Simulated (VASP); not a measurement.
Input of a VASP 6.6.1 run:

File INCAR:

```
PREC = Accurate
ENCUT = 520
EDIFF = 1E-6
ISMEAR = 0
SIGMA = 0.05
LREAL = False
LASPH = True
NELM = 100
ALGO = Normal
ISIF = 2
LWAVE = False
LCHARG = False
GGA = CA
NBANDS = 20
```

KPOINTS

```
regular mesh
0
Gamma
  9 9 9
```

POSCAR

```
Al2O3
1.0
    1.5008432480      0.8665122532      5.7667137800
   -1.5008432480      0.8665122532      5.7667137800
    0.0000000000     -1.7330245065      5.7667137800
Al O
2 3
Direct
    0.8570331875      0.7570893725      0.8070612800
    0.3567115175      0.2567677025      0.3067396100
    0.9718274100      0.9718274100      0.9718274100
    0.4178758700      0.4178758700      0.4178758700
    0.1934948100      0.1934948100      0.1934948100
```

Potentials or basis: VASP PAW LDA potentials, release 64 (Al, O).

Launch:

```sh
$ cat potpaw_LDA.64/Al/POTCAR potpaw_LDA.64/O/POTCAR > POTCAR
$ mpirun -np 1 vasp_std > vasp.out
```

**Question.** What does it give for the pressure?

**Answer.** 1.2 GPa.

**Question.** What does it give for the band gap on the k mesh?

**Answer.** 4.19 eV.

Stress tensor (GPa, compression positive):
```
 5.69 10.77  0.42
10.77  0.93 -1.43
 0.42 -1.43 -3.13
```

Caveat: the cell differs from its parent crystal (all Al atoms moved +0.150 Å, as atom 1 along Cartesian [1 0 0]); the stress differs along the axes, from -3 to 6 GPa; forces of over 1 eV/Å act on the atoms, so gaps and moduli don't describe the material at rest. A k mesh can miss the band edges.

Time and hardware: the LDA single point behind this (5 atoms in its input) took 15 min (wall time) on one MPI rank of Intel Xeon Platinum 8259CL (Skylake/Cascade Lake). The host was shared with other jobs, which can slow a run.
